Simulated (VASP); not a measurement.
# W (I4/mmm) in VASP: notebook, part 2 of 2

VASP 6.6.1.

**4. Single point, PBEsol (strain +0.030 along x and y, -0.015 along z)**

Contents of INCAR:

```
PREC = Accurate ; ENCUT = 520
EDIFF = 1E-6 ; ISMEAR = 0
SIGMA = 0.15 ; LREAL = False
LASPH = True ; NELM = 80
ALGO = Fast ; ISIF = 2
LWAVE = False ; LCHARG = False
GGA = PS ; NBANDS = 13
```

Contents of KPOINTS:

```
regular mesh
0
Gamma
  20 20 20
```

Contents of POSCAR:

```
W
1.0
    0.0000000000      2.0909000000      1.9995500000
    2.0909000000      0.0000000000      1.9995500000
    2.0909000000      2.0909000000      0.0000000000
W
1
Direct
    0.0000000000      0.0000000000      0.0000000000
```

Potentials or basis: VASP PAW PBE potentials, release 64 (W_sv).

Run with:

```console
> cat potpaw_PBE.64/W_sv/POTCAR > POTCAR
> mpirun -np 1 vasp_std > vasp.out
```

OUTCAR:

```text
PREC = Accurate
   ENCUT = 520
   EDIFF = 1E-6
   ISMEAR = 0
   LREAL = False
   LASPH = True
   NELM = 80
   ISIF = 2
   GGA = PS

 ion  position               nearest neighbor table
   1  0.000  0.000  0.000-

  LATTYP: Found a body centered tetragonal cell.
 ALAT       =     2.9569791376
 C/A-ratio  =     1.3524275329

  Lattice vectors:

 A1 = (   0.0000000000,  -2.0909000000,  -1.9995500000)
 A2 = (   0.0000000000,   2.0909000000,  -1.9995500000)
 A3 = (   2.0909000000,   0.0000000000,   1.9995500000)

Analysis of symmetry for initial positions (statically):
=====================================================================
 Subroutine PRICEL returns:
 Original cell was already a primitive cell.

 Routine SETGRP: Setting up the symmetry group for a
 body centered tetragonal supercell.

 Subroutine GETGRP returns: Found 16 space group operations
 (whereof 16 operations were pure point group operations)
 out of a pool of 16 trial point group operations.

The static configuration has the point symmetry D_4h.

Analysis of symmetry for dynamics (positions and initial velocities):
=====================================================================
 Subroutine PRICEL returns:
 Original cell was already a primitive cell.

 Routine SETGRP: Setting up the symmetry group for a
 body centered tetragonal supercell.

 Subroutine GETGRP returns: Found 16 space group operations
 (whereof 16 operations were pure point group operations)
 out of a pool of 16 trial point group operations.

The dynamic configuration has the point symmetry D_4h.

 Subroutine INISYM returns: Found 16 space group operations
 (whereof 16 operations are pure point group operations),
 and found     1 'primitive' translations

----------------------------------------------------------------------------------------

                                     Primitive cell

  volume of cell :      17.4835
[... 109 lines left out ...]
  Fermi-wavevector in a.u.,A,eV,Ry     =   1.520225  2.872809 31.444214  2.311085
  Thomas-Fermi vector in A             =   2.629105
   LORBIT       =      0    0 simple, 1 ext, 2 COOP (PROOUT), +10 PAW based schemes
   GGA     = PS    functional components
   LHFCALC =     F    Hartree Fock is set to
   AEXX    =    0.0000 exact exchange contribution
   IVDW    =     0    specifies the selected vdW correction
   LEPSILON=     F    determine dielectric tensor
   LRPA    =     F    only Hartree local field effects (RPA)
 non-spin polarized calculation
 RMM-DIIS sequential band-by-band and
 Gauss-broadening in eV      SIGMA  =   0.15
  energy-cutoff  :      520.00
  volume of cell :       17.48
 maximum number of plane-waves:       499
 NGX is ok and might be reduce to    24

 number of electron      14.0000000 magnetization

 Free energy of the ion-electron system (eV)
  ---------------------------------------------------
  ext. energy  EPLUGINS =         0.00000000
  ---------------------------------------------------
  free energy    TOTEN  =       -13.22814875 eV

  energy without entropy =      -13.21474997  energy(sigma->0) =      -13.22144936

 E-fermi :   9.5283     XC(G=0): -13.2071

 val. band max:        9.5217559381   @ k =   0.1500   0.1500   0.0000
 cond. band min:       9.5347029760   @ k =  -0.0500   0.2000   0.1500
 fundamental gap:      0.0129470379
 Fermi energy:         9.5283024015

 k-point     1 :       0.0000    0.0000    0.0000
  band No.  band energies     occupation
      1     -64.2962      2.00000
      2     -28.0003      2.00000
      3     -28.0003      2.00000
      4     -27.9733      2.00000
      5       0.8038      2.00000
      6       8.8167      2.00000
      7       8.8167      2.00000
      8       9.3491      1.90897
      9      11.4212      0.00000
     10      12.1788      0.00000
     11      22.2469      0.00000
     12      26.6437      0.00000
     13      26.6437      0.00000
[... 354 lines left out ...]
  band No.  band energies     occupation
      1     -64.2290      2.00000
      2     -28.7615      2.00000
      3     -28.1246      2.00000
      4     -28.0906      2.00000
      5       4.0603      2.00000
      6       8.5741      2.00000
      7       8.7778      2.00000
      8       9.2569      1.98949
      9      12.8844      0.00000
     10      13.5109      0.00000
     11      20.5359      0.00000
     12      23.4408      0.00000
     13      28.9079      0.00000

 [... further k-points ...]
[... 5 lines left out ...]
  --------------------------------------------------------------------------------------
  -------------------------------------------------------------------------------------
  Total       -1.9843393     -1.9843393     -3.3631545      0.0000000     -0.0000000      0.0000000
  in kB     -181.8434803   -181.8434803   -308.1971469      0.0000000     -0.0000000      0.0000000
  external PRESSURE =    -223.9613691 kB  Pullay stress =       0.0000000 kB

 VOLUME and BASIS-vectors are now :
 -----------------------------------------------------------------------------
  energy-cutoff  :      520.00
  volume of cell :       17.48
      direct lattice vectors                 reciprocal lattice vectors
     0.000000000  2.090900000  1.999550000    -0.239131474  0.239131474  0.250056263
     2.090900000  0.000000000  1.999550000     0.239131474 -0.239131474  0.250056263
     2.090900000  2.090900000  0.000000000     0.239131474  0.239131474 -0.250056263

 POSITION                                       TOTAL-FORCE (eV/Angst)
 -----------------------------------------------------------------------------------
      0.00000      0.00000      0.00000         0.000000     -0.000000     -0.000000
 -----------------------------------------------------------------------------------
    total drift:                               -0.000000      0.000000     -0.000000

  FREE ENERGIE OF THE ION-ELECTRON SYSTEM (eV)
  ---------------------------------------------------
  free  energy   TOTEN  =       -13.2281487469 eV

  energy  without entropy=      -13.2147499718  energy(sigma->0) =      -13.22144936
```

stdout:

```text
POSCAR found type information on POSCAR W
 POSCAR found :  1 types and       1 ions
 scaLAPACK will be used
 -----------------------------------------------------------------------------
|                                                                             |
|                                                                             |
|     You enforced a specific xc type in the INCAR file but a different       |
|     I HOPE YOU KNOW WHAT YOU ARE DOING!                                     |
|                                                                             |
 -----------------------------------------------------------------------------

 LDA part: xc-table for (Slater+PW92), standard interpolation
 POSCAR, INCAR and KPOINTS ok, starting setup
 FFT: planning ... GRIDC
 FFT: planning ... GRID_SOFT
 FFT: planning ... GRID
 WAVECAR not read
 entering main loop
WARNING in EDDRMM: call to ZHEGV failed, returncode =   8  4     13
WARNING in EDDRMM: call to ZHEGV failed, returncode =   8  4     11
```

It took 92 s on 1 thread of Intel Xeon Platinum 8259CL at 2.50GHz (Skylake/Cascade Lake), shared host; peak memory 0.26 GiB.

What came out:

```yaml
Free_energy: -13.2281 eV
Pressure: -22.4 GPa
Band_gap_on_the_k_mesh: zero (bands 7 and 8 overlap by 3.79 eV)
```

Stress tensor (GPa, compression positive):
```
-18.18   0.00   0.00
  0.00 -18.18   0.00
  0.00   0.00 -30.82
```

Caveat: the cell differs from its parent crystal (strain +0.030 along x and y, -0.015 along z); the stress differs along the axes, from -31 to -18 GPa; the PAW data sets were made with another functional, which shifts forces and pressure a little; spin-orbit coupling is left out, which moves the levels of the heavy elements.

**5. The runs side by side**

| cell | gap on the mesh (eV) | pressure (GPa) |
| --- | --- | --- |
| a = 2.850, b = 2.850, c = 2.914 Å, angles 59.3, 59.3, 61.5°, 1 atom | none | -12.1 |
| a = 2.872, b = 2.872, c = 2.957 Å, angles 59.0, 59.0, 62.0°, 1 atom | none | -19.3 |
| a = 2.893, b = 2.893, c = 2.957 Å, angles 59.3, 59.3, 61.5°, 1 atom | none | -22.4 |

Alike in all rows: task single point; level PBEsol; potentials or basis VASP PAW PBE potentials, release 64 (W_sv); no spin polarisation; k mesh 20 × 20 × 20; cutoff (eV) 520; smearing gaussian 0.15 eV.

Caveats: the PAW data sets were made with another functional, which shifts forces and pressure a little; spin-orbit coupling is left out, which moves the levels of the heavy elements; the stress differs along the axes, from -21 to -7 GPa (at least some runs); the stress differs along the axes, from -30 to -14 GPa (at least some runs); the stress differs along the axes, from -31 to -18 GPa (at least some runs).

Absolute energies hang on the potentials; compare differences alone.
